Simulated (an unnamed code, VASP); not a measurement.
CdC2: VASP beside the unnamed code

```
CELL_PARAMETERS angstrom
4.79180 0.00000 0.00000
0.00000 4.79180 0.00000
0.00000 0.00000 3.55096
ATOMIC_POSITIONS crystal
Cd 0.50000 0.00000 0.00000
Cd 0.00000 0.50000 0.00000
C 0.34420 0.34420 0.50000
C 0.65580 0.34420 0.50000
C 0.34420 0.65580 0.50000
C 0.65580 0.65580 0.50000
```

Alike in both runs: task relaxation of cell and atoms; functional PBE; k mesh 8 × 8 × 10; occupations gaussian, width 0.1 eV; no spin polarisation.

|  | VASP | unnamed code |
| --- | --- | --- |
| version | VASP 6.6.1 | unnamed code |
| potentials or method | VASP PAW PBE potentials, release 64 (Cd, C) | scalar-relativistic, plane waves, PAW |
| plane-wave cutoff (eV) | 600 | 420 |
| valence electrons in the cell | 40 | 56 |

The unnamed code gave:

| Quantity | Value |
| --- | --- |
| gap on the k mesh at the Fermi level, each at its own relaxed structure (eV) | none |
| relaxed volume (Å³/atom) | 13.59 |
| relaxed length of the cell vector where the two differ most in proportion (Å) | 3.565 |

Task: Estimate VASP's values.

Result: gap on the k mesh at the Fermi level, each at its own relaxed structure (eV): none; relaxed volume (Å³/atom): 13.67; relaxed length of the cell vector where the two differ most in proportion (Å): 3.579.

A gap of «none» marks a metal or a gap that the smearing closes. VASP's potentials hold 40 valence electrons a cell and the unnamed code's 56, so a difference there can come from the potentials and not from the codes.

Cost of the runs:

- unnamed code: 45 s of wall time on 1 thread of an Intel Xeon Platinum 8488C (Sapphire Rapids), started by `dft run input.yaml --threads 1 --pin off --max-ram 2560MiB --backend cpu --events-out ev --progress --plain --runs-dir out`.

Each time is that of a single run on a host shared with other jobs, which can slow it. The unnamed code's time covers its whole relaxation, of 4 steps. The unnamed code was a development build.
